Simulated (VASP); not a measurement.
# In3GaAs4 (P-43m) in VASP: notebook, part 2 of 2

VASP 6.6.1.

## 3. Single point, PBE

This run uses another cell than the first one, of 28.09 Å³/atom.

The input, INCAR:

```
SYSTEM = In3GaAs4
PREC     = Accurate       ! precision mode
ENCUT    = 520            ! plane-wave cutoff, eV
EDIFF    = 1E-6           ! SCF threshold, eV
ISMEAR   = -1             ! smearing method
SIGMA    = 0.02           ! smearing width, eV
LREAL    = .FALSE.        ! projectors in reciprocal space
LASPH    = .TRUE.         ! aspherical terms in the spheres
NELM     = 100            ! most SCF steps
ALGO     = Normal         ! electronic algorithm
ISIF     = 2              ! what is computed and relaxed
LWAVE    = .FALSE.        ! write WAVECAR
LCHARG   = .TRUE.         ! write CHGCAR
GGA      = PE             ! functional
LELF     = .TRUE.         ! ELF
LVHAR    = .TRUE.       
NBANDS   = 46             ! bands
```

The input, KPOINTS:

```
regular mesh
0
G
  4 4 4
  0 0 0
```

The input, POSCAR:

```
In3GaAs4
1.0
    6.0795444427      0.0000000000      0.0000000000
    0.0000000000      6.0795444427      0.0000000000
    0.0000000000      0.0000000000      6.0795444427
Ga As In
1 4 3
Direct
    0.0000000000      0.0000000000      0.0000000000
    0.2399957384      0.2399957384      0.2399957384
    0.7600042616      0.7600042616      0.2399957384
    0.7600042616      0.2399957384      0.7600042616
    0.2399957384      0.7600042616      0.7600042616
    0.5000000000      0.5000000000      0.0000000000
    0.5000000000      0.0000000000      0.5000000000
    0.0000000000      0.5000000000      0.5000000000
```

Potentials or basis: VASP PAW PBE potentials, release 64 (Ga_d, As, In_d).

Command:

```
> cat potpaw_PBE.64/Ga_d/POTCAR potpaw_PBE.64/As/POTCAR potpaw_PBE.64/In_d/POTCAR > POTCAR
> mpirun -np 1 vasp_std > vasp.out
```

OUTCAR:

```text
SYSTEM = In3GaAs4
   PREC = Accurate
   ENCUT = 520
   EDIFF = 1E-6
   ISMEAR = -1
   LREAL = .FALSE.
   LASPH = .TRUE.
   NELM = 100
   ISIF = 2
   GGA = PE

 ion  position               nearest neighbor table
   1  0.000  0.000  0.000-   2 2.53   3 2.53   4 2.53   5 2.53
   2  0.240  0.240  0.240-   1 2.53   6 2.67   7 2.67   8 2.67
   3  0.760  0.760  0.240-   1 2.53   6 2.67   7 2.67   8 2.67
   4  0.760  0.240  0.760-   1 2.53   6 2.67   7 2.67   8 2.67
   5  0.240  0.760  0.760-   1 2.53   6 2.67   7 2.67   8 2.67
   6  0.500  0.500  0.000-   2 2.67   3 2.67   4 2.67   5 2.67
   7  0.500  0.000  0.500-   2 2.67   3 2.67   4 2.67   5 2.67
   8  0.000  0.500  0.500-   2 2.67   3 2.67   4 2.67   5 2.67

  LATTYP: Found a simple cubic cell.
 ALAT       =     6.0795444427

  Lattice vectors:

 A1 = (   6.0795444427,   0.0000000000,   0.0000000000)
 A2 = (   0.0000000000,   6.0795444427,   0.0000000000)
 A3 = (   0.0000000000,   0.0000000000,   6.0795444427)

Analysis of symmetry for initial positions (statically):
=====================================================================
 Subroutine PRICEL returns:
 Original cell was already a primitive cell.

 Routine SETGRP: Setting up the symmetry group for a
 simple cubic supercell.

 Subroutine GETGRP returns: Found 24 space group operations
 (whereof 24 operations were pure point group operations)
 out of a pool of 48 trial point group operations.

The static configuration has the point symmetry T_d .

Analysis of symmetry for dynamics (positions and initial velocities):
=====================================================================
 Subroutine PRICEL returns:
 Original cell was already a primitive cell.

 Routine SETGRP: Setting up the symmetry group for a
 simple cubic supercell.

 Subroutine GETGRP returns: Found 24 space group operations
 (whereof 24 operations were pure point group operations)
 out of a pool of 48 trial point group operations.

The dynamic configuration has the point symmetry T_d .

 Subroutine INISYM returns: Found 24 space group operations
 (whereof 24 operations are pure point group operations),
 and found     1 'primitive' translations

----------------------------------------------------------------------------------------

                                     Primitive cell

  volume of cell :     224.7052

  direct lattice vectors                    reciprocal lattice vectors
     6.079544443  0.000000000  0.000000000     0.164486009  0.000000000  0.000000000
     0.000000000  6.079544443  0.000000000     0.000000000  0.164486009  0.000000000
     0.000000000  0.000000000  6.079544443     0.000000000  0.000000000  0.164486009

  length of vectors
     6.079544443  6.079544443  6.079544443     0.164486009  0.164486009  0.164486009

  position of ions in fractional coordinates (direct lattice)
     0.000000000  0.000000000  0.000000000
     0.239995738  0.239995738  0.239995738
     0.760004262  0.760004262  0.239995738
     0.760004262  0.239995738  0.760004262
     0.239995738  0.760004262  0.760004262
     0.500000000  0.500000000  0.000000000
[... 44 lines left out ...]
  0.500000  0.000000  0.000000      3.000000
  0.250000  0.250000  0.000000     12.000000
  0.500000  0.250000  0.000000     12.000000
  0.500000  0.500000  0.000000      3.000000
  0.250000  0.250000  0.250000      8.000000
  0.500000  0.250000  0.250000     12.000000
  0.500000  0.500000  0.250000      6.000000
  0.500000  0.500000  0.500000      1.000000
   k-points           NKPTS =     10   k-points in BZ     NKDIM =     10   number of bands    NBANDS=     46
   number of dos      NEDOS =    301   number of ions     NIONS =      8
   total plane-waves  NPLWV = 110592
   dimension x,y,z NGX =    48 NGY =   48 NGZ =   48
   dimension x,y,z NGXF=    96 NGYF=   96 NGZF=   96
   ions per type =               1   4   3
   NGX,Y,Z   is equivalent  to a cutoff of  13.13, 13.13, 13.13 a.u.
   NGXF,Y,Z  is equivalent  to a cutoff of  26.25, 26.25, 26.25 a.u.
 SYSTEM =  In3GaAs4
   PREC   = accura    normal or accurate (medium, high low for compatibility)
   ISTART =      0    job   : 0-new  1-cont  2-samecut
   ICHARG =      2    charge: 1-file 2-atom 10-const
   ISPIN  =      1    spin polarized calculation?
   LNONCOLLINEAR =      F non collinear calculations
   LSORBIT =      F    spin-orbit coupling
   LASPH  =      T    aspherical Exc in radial PAW
   ENCUT  =  520.0 eV  38.22 Ry    6.18 a.u.  11.30 11.30 11.30*2*pi/ulx,y,z
   NELM   =    100;   NELMIN=  2; NELMDL= -5     # of ELM steps
   EDIFF  = 0.1E-05   stopping-criterion for ELM
   LREAL  =      F    real-space projection
   EDIFFG = 0.1E-04   stopping-criterion for IOM
   NSW    =      0    number of steps for IOM
   IBRION =     -1    ionic relax: 0-MD 1-quasi-New 2-CG
   NFREE  =      0    steps in history (QN), initial steepest desc. (CG)
   ISIF   =      2    stress and relaxation
   ISYM   =      2    0-nonsym 1-usesym 2-fastsym
   POTIM  = 0.5000    time-step for ionic-motion
   TEBEG  =    0.0;   TEEND  =   0.0 temperature during run
   PSTRESS=    0.0 pullay stress
   NELECT =      72.0000    total number of electrons
   NUPDOWN=      -1.0000    fix difference up-down
   EMIN   =  10.00;   EMAX   =-10.00  energy-range for DOS
   EFERMI =   0.00;   METHOD = LEGACY
   ISMEAR =    -1;   SIGMA  =   0.02  broadening in eV -4-tet -1-fermi 0-gaus
   EFERMI_NEDOS =   21; number of points for ismear=-14 and -15
   IALGO  =     38    algorithm
   IMIX   =      4    mixing-type and parameters
     AMIX     =   0.40;   BMIX     =  1.00
     AMIX_MAG =   1.60;   BMIX_MAG =  1.00
  volume/ion in A,a.u.               =      28.09       189.55
  Fermi-wavevector in a.u.,A,eV,Ry     =   1.120249  2.116964 17.074743  1.254958
  Thomas-Fermi vector in A             =   2.256894
   LORBIT       =      0    0 simple, 1 ext, 2 COOP (PROOUT), +10 PAW based schemes
   GGA     = PE    functional components
   LHFCALC =     F    Hartree Fock is set to
   AEXX    =    0.0000 exact exchange contribution
   IVDW    =     0    specifies the selected vdW correction
   LEPSILON=     F    determine dielectric tensor
   LRPA    =     F    only Hartree local field effects (RPA)
 non-spin polarized calculation
  energy-cutoff  :      520.00
  volume of cell :      224.71
 maximum number of plane-waves:      6088
 NGX is ok and might be reduce to    48
   NGX = 23   NGY = 23   NGZ = 23

 number of electron      72.0000036 magnetization

 Free energy of the ion-electron system (eV)
  ---------------------------------------------------
  ext. energy  EPLUGINS =         0.00000000
  ---------------------------------------------------
  free energy    TOTEN  =       -31.31246491 eV

  energy without entropy =      -31.31127015  energy(sigma->0) =      -31.31186753

 E-fermi :   3.7884     XC(G=0):  -8.9311

 val. band max:        3.7745792967   @ k =   0.0000   0.0000   0.0000
 cond. band min:       4.2431050985   @ k =   0.5000   0.5000   0.5000
 fundamental gap:      0.4685258018
 Fermi energy:         3.7884476892

 k-point     1 :       0.0000    0.0000    0.0000
  band No.  band energies     occupation
      1     -10.9621      2.00000
      2     -10.9621      2.00000
      3     -10.9621      2.00000
      4     -10.8959      2.00000
      5     -10.8959      2.00000
      6     -10.5921      2.00000
[... 479 lines left out ...]
     45       8.3158      0.00000
     46       8.6351      0.00000

------------------------ aborting loop because EDIFF is reached ----------------------------------------

  FORCE on cell =-STRESS in cart. coord.  units (eV):
  Direction    XX          YY          ZZ          XY          YZ          ZX
  --------------------------------------------------------------------------------------
  -------------------------------------------------------------------------------------
  Total        0.0721337      0.0721337      0.0721337      0.0000000      0.0000000      0.0000000
  in kB        0.5143230      0.5143230      0.5143230      0.0000000      0.0000000      0.0000000
  external PRESSURE =       0.5143230 kB  Pullay stress =       0.0000000 kB

 VOLUME and BASIS-vectors are now :
 -----------------------------------------------------------------------------
  energy-cutoff  :      520.00
  volume of cell :      224.71
      direct lattice vectors                 reciprocal lattice vectors
     6.079544443  0.000000000  0.000000000     0.164486009  0.000000000  0.000000000
     0.000000000  6.079544443  0.000000000     0.000000000  0.164486009  0.000000000
     0.000000000  0.000000000  6.079544443     0.000000000  0.000000000  0.164486009

 POSITION                                       TOTAL-FORCE (eV/Angst)
 -----------------------------------------------------------------------------------
      0.00000      0.00000      0.00000        -0.000000     -0.000000     -0.000000
      1.45906      1.45906      1.45906         0.000158      0.000158      0.000158
      4.62048      4.62048      1.45906        -0.000158     -0.000158      0.000158
      4.62048      1.45906      4.62048        -0.000158      0.000158     -0.000158
      1.45906      4.62048      4.62048         0.000158     -0.000158     -0.000158
      3.03977      3.03977      0.00000         0.000000     -0.000000     -0.000000
      3.03977      0.00000      3.03977        -0.000000      0.000000     -0.000000
      0.00000      3.03977      3.03977        -0.000000     -0.000000     -0.000000
 -----------------------------------------------------------------------------------
    total drift:                                0.000000      0.000000      0.000000

  FREE ENERGIE OF THE ION-ELECTRON SYSTEM (eV)
  ---------------------------------------------------
  free  energy   TOTEN  =       -31.3124649120 eV

  energy  without entropy=      -31.3112701489  energy(sigma->0) =      -31.31186753
```

Run time: 85 s. Hardware: 1 thread of Intel Xeon 6975P-C (Granite Rapids), shared host; peak memory 0.37 GiB.

Results:

| Item | Value |
| --- | --- |
| Free energy | -31.3125 eV |
| Pressure | 0.1 GPa |
| Band gap on the k mesh | zero (filled and empty bands touch) |

Levels at points of the mesh, in eV from the Fermi level:
| k point | band 34 | band 35 | band 36 | band 37 | band 38 | band 39 |
| --- | --- | --- | --- | --- | --- | --- |
| (0.00, 0.00, 0.00) | -0.46 | -0.01 | -0.01 | -0.01 | 1.64 | 1.64 |
| (0.50, 0.00, 0.00) | -1.47 | -1.19 | -1.19 | 2.13 | 2.20 | 2.65 |
| (0.50, 0.50, 0.00) | -1.11 | -0.99 | -0.71 | 2.19 | 2.21 | 2.68 |
| (0.50, 0.50, 0.50) | -0.85 | -0.74 | -0.74 | 0.45 | 0.90 | 0.90 |

Caveat: semilocal functionals underestimate gaps, and a narrow one can read as zero; spin-orbit coupling is left out, which moves the levels of the heavy elements.

## 4. Single point, r2SCAN

The input, POSCAR:

```
In3GaAs4
1.0
    5.9982332510      0.0000000000      0.0000000000
    0.0000000000      5.9982332510      0.0000000000
    0.0000000000      0.0000000000      5.9982332510
Ga As In
1 4 3
Direct
    0.0000000000      0.0000000000      0.0000000000
    0.2396018501      0.2396018501      0.2396018501
    0.7603981499      0.7603981499      0.2396018501
    0.7603981499      0.2396018501      0.7603981499
    0.2396018501      0.7603981499      0.7603981499
    0.5000000000      0.5000000000      0.0000000000
    0.5000000000      0.0000000000      0.5000000000
    0.0000000000      0.5000000000      0.5000000000
```

The input, INCAR.step1:

```
SYSTEM = In3GaAs4
ALGO = Normal ; EDIFF = 1E-4
ENCUT = 520 ; GGA = PE
ISMEAR = -1 ; LASPH = .True.
LCHARG = .False. ; LREAL = .False.
LWAVE = .True. ; NBANDS = 46
NELM = 60 ; PREC = Accurate
SIGMA = 0.02
```

The input, INCAR.step2:

```
SYSTEM = In3GaAs4
ALGO = Normal ; EDIFF = 1E-6
ENCUT = 520 ; ISIF = 2
ISMEAR = -1 ; ISTART = 1
LASPH = .True. ; LCHARG = .False.
LMIXTAU = .True. ; LREAL = .False.
LWAVE = .False. ; METAGGA = R2SCAN
NBANDS = 46 ; NELM = 60
PREC = Accurate ; SIGMA = 0.02
```

The input, KPOINTS:

```
k-points
0
Gamma
  4 4 4
  0 0 0
```

Potentials or basis: VASP PAW PBE potentials, release 64 (Ga_d, As, In_d).

Command:

```
> cat potpaw_PBE.64/Ga_d/POTCAR potpaw_PBE.64/As/POTCAR potpaw_PBE.64/In_d/POTCAR > POTCAR
> cp INCAR.step1 INCAR
> mpirun -np 1 vasp_std > vasp.out
> cp INCAR.step2 INCAR
> mpirun -np 1 vasp_std > vasp.out
```

OUTCAR:

```text
SYSTEM = In3GaAs4
   EDIFF = 1E-6
   ENCUT = 520
   ISIF = 2
   ISMEAR = -1
   ISTART = 1
   LASPH = .True.
   LREAL = .False.
   METAGGA = R2SCAN
   NELM = 60
   PREC = Accurate

 ion  position               nearest neighbor table
   1  0.000  0.000  0.000-   2 2.49   3 2.49   4 2.49   5 2.49
   2  0.240  0.240  0.240-   1 2.49   6 2.64   7 2.64   8 2.64
   3  0.760  0.760  0.240-   1 2.49   6 2.64   7 2.64   8 2.64
   4  0.760  0.240  0.760-   1 2.49   6 2.64   7 2.64   8 2.64
   5  0.240  0.760  0.760-   1 2.49   6 2.64   7 2.64   8 2.64
   6  0.500  0.500  0.000-   2 2.64   3 2.64   4 2.64   5 2.64
   7  0.500  0.000  0.500-   2 2.64   3 2.64   4 2.64   5 2.64
   8  0.000  0.500  0.500-   2 2.64   3 2.64   4 2.64   5 2.64
[... 685 lines left out ...]
  in kB       -0.1654475     -0.1654475     -0.1654475     -0.0000000     -0.0000000     -0.0000000
  external PRESSURE =      -0.1654475 kB  Pullay stress =       0.0000000 kB

 VOLUME and BASIS-vectors are now :
 -----------------------------------------------------------------------------
  energy-cutoff  :      520.00
  volume of cell :      215.81
      direct lattice vectors                 reciprocal lattice vectors
     5.998233251  0.000000000  0.000000000     0.166715757  0.000000000  0.000000000
     0.000000000  5.998233251  0.000000000     0.000000000  0.166715757  0.000000000
     0.000000000  0.000000000  5.998233251     0.000000000  0.000000000  0.166715757

 POSITION                                       TOTAL-FORCE (eV/Angst)
 -----------------------------------------------------------------------------------
      0.00000      0.00000      0.00000        -0.000000     -0.000000     -0.000000
      1.43719      1.43719      1.43719         0.000684      0.000684      0.000684
      4.56105      4.56105      1.43719        -0.000684     -0.000684      0.000684
      4.56105      1.43719      4.56105        -0.000684      0.000684     -0.000684
      1.43719      4.56105      4.56105         0.000684     -0.000684     -0.000684
      2.99912      2.99912      0.00000        -0.000000      0.000000     -0.000000
      2.99912      0.00000      2.99912        -0.000000     -0.000000     -0.000000
      0.00000      2.99912      2.99912        -0.000000      0.000000     -0.000000
 -----------------------------------------------------------------------------------
    total drift:                                0.000000      0.000000     -0.000000

  FREE ENERGIE OF THE ION-ELECTRON SYSTEM (eV)
  ---------------------------------------------------
  free  energy   TOTEN  =      -141.0983891402 eV

  energy  without entropy=     -141.0983049849  energy(sigma->0) =     -141.09834706
```

Wall time 3.6 min (1 thread of Intel Xeon 6975P-C (Granite Rapids), shared host); peak memory 0.41 GiB.

What came out:

```
Free energy            : -141.0984 eV
Pressure               : 0.0 GPa
Band gap on the k mesh : 0.20 eV
```

Levels at points of the mesh, in eV from the valence-band top:
| k point | band 34 | band 35 | band 36 | band 37 | band 38 | band 39 |
| --- | --- | --- | --- | --- | --- | --- |
| (0.00, 0.00, 0.00) | 0.00 | 0.00 | 0.00 | 0.20 | 1.87 | 1.87 |
| (0.50, 0.00, 0.00) | -1.60 | -1.28 | -1.28 | 2.47 | 2.48 | 3.09 |
| (0.50, 0.50, 0.00) | -1.20 | -1.07 | -0.75 | 2.64 | 2.65 | 3.20 |
| (0.50, 0.50, 0.50) | -0.91 | -0.79 | -0.79 | 0.85 | 1.38 | 1.38 |

Caveat: semilocal functionals underestimate gaps, and a narrow one can read as zero; the PAW data sets were made with another functional, which shifts forces and pressure a little; spin-orbit coupling is left out, which moves the levels of the heavy elements.

## 5. Relaxation of cell and atoms, PBE

This run uses another cell than the first one, of 24.78 Å³/atom.

The input, INCAR:

```
SYSTEM = In3GaAs4
  PREC = Accurate
  ENCUT = 600
  EDIFF = 1E-6
  ISMEAR = -1
  SIGMA = 0.02
  LREAL = .FALSE.
  LASPH = .TRUE.
  NELM = 100
  ALGO = Normal
  ISIF = 3
  LWAVE = .FALSE.
  LCHARG = .FALSE.
  GGA = PE
  IBRION = 2
  NSW = 80
  EDIFFG = -0.005
```

The input, KPOINTS:

```
regular mesh
0
G
  4 4 4
  0 0 0
```

The input, POSCAR:

```
In3GaAs4
1.0
    5.8304871635      0.0000000000      0.0000000000
    0.0000000000      5.8304871635      0.0000000000
    0.0000000000      0.0000000000      5.8304871635
Ga As In
1 4 3
Direct
    0.0000000000      0.0000000000      0.0000000000
    0.2500000000      0.2500000000      0.2500000000
    0.7500000000      0.7500000000      0.2500000000
    0.7500000000      0.2500000000      0.7500000000
    0.2500000000      0.7500000000      0.7500000000
    0.5000000000      0.5000000000      0.0000000000
    0.5000000000      0.0000000000      0.5000000000
    0.0000000000      0.5000000000      0.5000000000
```

Command:

```
> cat potpaw_PBE.64/Ga_d/POTCAR potpaw_PBE.64/As/POTCAR potpaw_PBE.64/In_d/POTCAR > POTCAR
> mpirun -np 1 vasp_std > vasp.out
```

Run time: 7.5 min. Hardware: 1 thread of Intel Xeon 6975P-C (Granite Rapids), shared host; peak memory 0.39 GiB.

The run converged. Its results:

| Item | Value |
| --- | --- |
| Free energy | -31.3091 eV |
| Relaxed volume | 28.12 Å³/atom |
| Relaxed cell | a = 6.082 Å, b = 6.082 Å, c = 6.082 Å, α = 90.00°, β = 90.00°, γ = 90.00° |
| Space group after relaxing (to 0.1 Å) | P-43m (No. 215) |
| Energy gained by relaxing | 116.2 meV/atom |
| Ionic steps | 12 |
| Pressure after relaxing | 0.0 GPa |
| Band gap on the k mesh | zero (filled and empty bands touch) |

Step by step:
```tsv
step	energy change (eV)	largest force (eV/Å)	pressure (GPa)	volume (Å³)
1	0.0000	1.2790	9.31	198.20
2	-0.7224	0.2613	-3.11	242.46
3	-0.8634	0.5005	-0.44	227.84
4	-0.9056	0.3151	-0.24	226.45
5	-0.9298	0.0076	0.12	224.39
6	-0.9298	0.0187	0.11	224.46
7	-0.9299	0.0040	-0.06	225.19
8	-0.9300	0.0089	0.01	224.96
9	-0.9300	0.0075	-0.03	225.02
10	-0.9300	0.0083	-0.02	224.98
11	-0.9300	0.0085	0.00	224.97
12	-0.9300	0.0042	0.00	224.95
```

Final structure:
```xyz
8
Lattice="6.0817 0.0000 0.0000 0.0000 6.0817 0.0000 0.0000 0.0000 6.0817" Properties=species:S:1:pos:R:3 pbc="T T T"
Ga    0.0000    0.0000    0.0000
As    1.4599    1.4599    1.4599
As    4.6218    4.6218    1.4599
As    4.6218    1.4599    4.6218
As    1.4599    4.6218    4.6218
In    3.0409    3.0409    0.0000
In    3.0409    0.0000    3.0409
In    0.0000    3.0409    3.0409
```

Levels at points of the mesh, in eV from the Fermi level:
| k point | band 34 | band 35 | band 36 | band 37 | band 38 | band 39 |
| --- | --- | --- | --- | --- | --- | --- |
| (0.00, 0.00, 0.00) | -0.47 | -0.01 | -0.01 | -0.01 | 1.64 | 1.64 |
| (0.50, 0.00, 0.00) | -1.47 | -1.19 | -1.19 | 2.13 | 2.20 | 2.65 |
| (0.50, 0.50, 0.00) | -1.11 | -0.99 | -0.71 | 2.19 | 2.21 | 2.68 |
| (0.50, 0.50, 0.50) | -0.85 | -0.74 | -0.74 | 0.45 | 0.90 | 0.90 |

Caveat: semilocal functionals underestimate gaps, and a narrow one can read as zero; spin-orbit coupling is left out, which moves the levels of the heavy elements.

## 6. The runs side by side

| task | level | cell | cutoff (eV) | gap on the mesh (eV) | pressure (GPa) |
| --- | --- | --- | --- | --- | --- |
| single point | PBE | a = 5.998 Å, 8 atoms, atomic positions A | 520 | none | 2.3 |
| single point | PBE | a = 6.080 Å, 8 atoms, atomic positions B | 520 | none | 0.1 |
| single point | r2SCAN | a = 5.998 Å, 8 atoms, atomic positions A | 520 | 0.20 | 0.0 |
| relaxation of cell and atoms | PBE | relaxed from a = 5.830 Å, 8 atoms, atomic positions C | 600 | none | 0.0 |

Alike in all rows: potentials or basis VASP PAW PBE potentials, release 64 (Ga_d, As, In_d); no spin polarisation; k mesh 4 × 4 × 4; smearing fermi-dirac 0.02 eV.

Caveats: semilocal functionals underestimate gaps, and a narrow one can read as zero; spin-orbit coupling is left out, which moves the levels of the heavy elements; the PAW data sets were made with another functional, which shifts forces and pressure a little (at least some runs).

Absolute energies hang on the potentials; compare differences alone.

The gap in the log of VASP goes by the Fermi energy; the results here count the filled bands.